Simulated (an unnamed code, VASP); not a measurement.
Two plane-wave programs on Al12HO

INCAR

```
PREC = Accurate ; ENCUT = 520
EDIFF = 1E-6 ; ISMEAR = 0
SIGMA = 0.1 ; LREAL = False
LASPH = True ; NELM = 200
ALGO = Normal ; ISIF = 2
LWAVE = False ; LCHARG = False
ISPIN = 2 ; MAGMOM = 0 0 0 0 0 0 0 0 0 0 0 0 1 0
LORBIT = 11 ; LDIPOL = True
IDIPOL = 3 ; DIPOL = 0.5 0.5 0.287
GGA = PE ; NBANDS = 38
GGA_COMPAT = False ; NELMDL = -8
```

The input KPOINTS:

```
Automatic mesh
0
Gamma
  5 5 1
```

Contents of POSCAR:

```
Al12HO
1.0
    5.7135165837      0.0000000000      0.0000000000
    0.0000000000      5.7135165837      0.0000000000
    0.0000000000      0.0000000000     22.1746954375
Al O H
12 1 1
Direct
    0.2500000000      0.2500000000      0.1803857921
    0.2500000000      0.7500000000      0.1803857921
    0.7500000000      0.2500000000      0.1803857921
    0.7500000000      0.7500000000      0.1803857921
    0.0000000000      0.0000000000      0.2744050924
    0.0000000000      0.5000000000      0.2744050924
    0.5000000000      0.0000000000      0.2744050924
    0.5000000000      0.5000000000      0.2744050924
    0.2500000000      0.2500000000      0.3686497278
    0.2500000000      0.7500000000      0.3686497278
    0.7500000000      0.2500000000      0.3686497278
    0.7500000000      0.7500000000      0.3686497278
    0.0000000000      0.0000000000      0.3618852606
   -0.0452994301      0.1690597747      0.3618852606
```

Input for the unnamed code:

```yaml
crystal:
  lattice:
    - [5.7135165837, 0.0, 0.0]
    - [0.0, 5.7135165837, 0.0]
    - [0.0, 0.0, 22.1746954375]
  atoms:
    - { symbol: Al, position: [0.25, 0.25, 0.1803857921] }
    - { symbol: Al, position: [0.25, 0.75, 0.1803857921] }
    - { symbol: Al, position: [0.75, 0.25, 0.1803857921] }
    - { symbol: Al, position: [0.75, 0.75, 0.1803857921] }
    - { symbol: Al, position: [0.0, 0.0, 0.2744050924] }
    - { symbol: Al, position: [0.0, 0.5, 0.2744050924] }
    - { symbol: Al, position: [0.5, 0.0, 0.2744050924] }
    - { symbol: Al, position: [0.5, 0.5, 0.2744050924] }
    - { symbol: Al, position: [0.25, 0.25, 0.3686497278] }
    - { symbol: Al, position: [0.25, 0.75, 0.3686497278] }
    - { symbol: Al, position: [0.75, 0.25, 0.3686497278] }
    - { symbol: Al, position: [0.75, 0.75, 0.3686497278] }
    - { symbol: O, position: [0.0, 0.0, 0.3618852606], spin: 1.0 }
    - { symbol: H, position: [-0.0452994301, 0.1690597747, 0.3618852606] }
basis:
  ecutwfc: 420
kpoints:
  mp_grid: { grid: [5, 5, 1] }
hamiltonian:
  xc: pbe
  pseudopotentials: { kind: paw, paw: { folder: soft_1 } }
scf:
  occupations: { method: gaussian, width: 0.1 }
output:
  forces: true
  eigenvalues: true
  populations: true
magnetization:
  spin_polarized: true
efield:
  axis: 3
  dipole_correction: true
  ramp_width: 0.04
```

Alike in both runs: task single point; functional PBE; k mesh 5 × 5 × 1; occupations gaussian, width 0.1 eV; collinear spin.

|  | VASP | unnamed code |
| --- | --- | --- |
| version | VASP 6.6.1 | unnamed code |
| potentials or method | VASP PAW PBE potentials, release 64 (Al, O, H) | scalar-relativistic, plane waves, PAW |
| plane-wave cutoff (eV) | 520 | 420 |
| valence electrons in the cell | 43 | 43 |

The unnamed code gave:

```
gap on the k mesh at the Fermi level (eV) : none
rms of the force components (eV/Å)        : 2.503
net moment per atom (μB)                  : 0.00
```

**Question.** What did VASP give for the same quantities?

**Answer.** gap on the k mesh at the Fermi level (eV): none; rms of the force components (eV/Å): 2.511; net moment per atom (μB): 0.00.

Atom by atom the forces differ by 0.041 eV/Å (rms over components). A gap of «none» marks a metal or a gap that the smearing closes. The functional is the same, so the differences come from potentials, cutoffs and numerics. The unnamed code's warnings: seeded moment not kept.

How long it took:

|  | unnamed code | VASP |
| --- | --- | --- |
| wall time | 105 s | not given |
| run on | 1 thread | 1 core |
| processor | Arm Neoverse V2 | virtual AMD Turin |
| launch command | `dft run input.yaml --threads 1 --pin off --max-ram 3072MiB --backend cpu --events-out ev --progress --plain --runs-dir out` | `mpirun -np 1 vasp_std > vasp.out` |

Each run was timed once on a shared host, so it is rough. A run may also have computed things that aren't shown. The unnamed code was a development build.
